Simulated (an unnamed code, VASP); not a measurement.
**Two plane-wave programs on YP2**

Contents of INCAR:

```
SYSTEM = YP2
PREC = Accurate
ENCUT = 520
EDIFF = 1E-7
ISMEAR = 0
SIGMA = 0.1
LREAL = .False.
LASPH = .True.
NELM = 100
ALGO = Normal
ISIF = 2
LWAVE = .False.
LCHARG = .True.
GGA = PS
LELF = .True.
LVHAR = .True.
NBANDS = 18
```

KPOINTS

```
regular mesh
0
Gamma
  6 6 4
  0 0 0
```

Contents of POSCAR:

```
YP2
1.0
    1.6001678229     -2.8124928689      0.0000000000
    1.6001678229      2.8124928689      0.0000000000
    0.0000000000      0.0000000000      6.7608288625
Y P
1 2
Direct
    0.0000000000      0.0000000000      0.0000000000
    0.5000000000      0.0000000000      0.6330295445
    0.0000000000      0.5000000000      0.3669704555
```

Input for the unnamed code:

```yaml
crystal:
  lattice:
    - [1.6001678229, -2.8124928689, 0.0]
    - [1.6001678229, 2.8124928689, 0.0]
    - [0.0, 0.0, 6.7608288625]
  atoms:
    - { symbol: "Y", position: [0.0, 0.0, 0.0] }
    - { symbol: P, position: [0.5, 0.0, 0.6330295445] }
    - { symbol: P, position: [0.0, 0.5, 0.3669704555] }
basis:
  ecutwfc: 420
kpoints:
  mp_grid: { grid: [6, 6, 4] }
hamiltonian:
  xc: pbesol
scf:
  occupations: { method: gaussian, width: 0.1 }
output:
  forces: true
  stress: true
  eigenvalues: true
```

Alike in both runs: task single point; functional PBEsol; k mesh 6 × 6 × 4; occupations gaussian, width 0.1 eV; no spin polarisation.

|  | VASP | unnamed code |
| --- | --- | --- |
| version | VASP 6.6.1 | unnamed code |
| potentials or method | VASP PAW PBE potentials, release 64 (Y_sv, P) | scalar-relativistic, plane waves, PAW |
| plane-wave cutoff (eV) | 520 | 420 |
| valence electrons in the cell | 21 | 21 |

|  | VASP | unnamed code | unnamed code less VASP |
| --- | --- | --- | --- |
| gap on the k mesh at the Fermi level (eV) | none | none | - |
| pressure (GPa) | -6.6 | -6.5 | +0.02 |
| traceless stress, the component that is largest in VASP (GPa) | -15.54 | -15.59 | -0.048 |
| rms of the force components (eV/Å) | 0.329 | 0.327 | -0.0020 |

VASP's potentials were made for PBE, not for PBEsol. Atom by atom the forces differ by 0.002 eV/Å (rms over components). A gap of «none» marks a metal or a gap that the smearing closes.

The k mesh is coarse, so the values compare programs but aren't converged.

How long it took:

- unnamed code: 2.9 s of wall time on 1 thread (processor not recorded), started by `dft run input.yaml --threads 1 --pin off --max-ram 1331MiB --backend cpu --events-out ev --progress --plain --runs-dir out`.

Each run was timed once on a shared host, so it is rough. A run may also have computed things that aren't shown. The unnamed code was a development build. These times show the scale of the cost.
